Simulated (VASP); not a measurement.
## Si2GeO6: single point with PBE

Crystal: Si2GeO6.

```xyz
9
Lattice="4.4024 -2.4993 -0.0003 4.4024 2.4993 -0.0003 -0.0632 0.0000 5.5720" Properties=species:S:1:pos:R:3 pbc="T T T"
Si    6.4388   -1.3291    0.9077
Si    2.3028   -1.3291    4.6638
Ge    4.3708    0.1482    2.7857
O     1.8732   -0.3217    0.2786
O     3.7568   -0.8652    4.0822
O     3.1215    1.1923    2.1325
O     5.6201    1.1923    3.4389
O     6.8684   -0.3217    5.2928
O     4.9848   -0.8652    1.4893
```

```
Program             : VASP 6.6.1
Task                : single point
Functional          : PBE
Potentials or basis : VASP PAW PBE potentials, release 64 (Si, Ge_d, O)
Cutoff              : 600 eV
k mesh              : 6 × 6 × 4
Occupations         : gaussian, width 0.01 eV
Spin                : no spin polarisation
```

```
Pressure               : -0.3 GPa
Largest force          : 0.077 eV/Å
Band gap on the k mesh : 4.55 eV (least direct gap 4.73 eV)
```

Forces in eV/Å, atoms in the order of the input:
```
Si  -0.009 -0.010 -0.012
Si   0.009 -0.010  0.012
Ge   0.000  0.015  0.000
O    0.008  0.000 -0.006
O    0.030  0.046 -0.054
O    0.052 -0.044  0.030
O   -0.052 -0.044 -0.030
O   -0.008  0.000  0.006
O   -0.030  0.046  0.054
```

Levels at points of the mesh, in eV from the valence-band top:
```
           k point  band 26  band 27  band 28  band 29  band 30  band 31  band 32  band 33
(0.00, 0.00, 0.00)    -1.01    -0.60    -0.26    -0.18     4.55     8.25     8.82     9.08
(0.50, 0.00, 0.00)    -0.73    -0.64    -0.22    -0.07     5.91     8.23     8.71     9.18
(0.50, 0.50, 0.00)    -0.82    -0.43    -0.21    -0.06     6.29     7.53     8.75     8.83
(0.00, 0.00, 0.50)    -1.01    -0.35    -0.28    -0.08     5.75     7.34     8.73     9.08
(0.50, 0.00, 0.50)    -0.82    -0.67    -0.54    -0.16     6.03     8.51     9.02     9.49
(0.50, 0.50, 0.50)    -0.89    -0.58    -0.35    -0.06     6.11     8.40     8.58     9.25
```

Wall time 6 min on 1 thread of Oxide Virtual Turin-like Processor (shared host), peak memory 0.37 GiB.

A k mesh can miss the band edges.
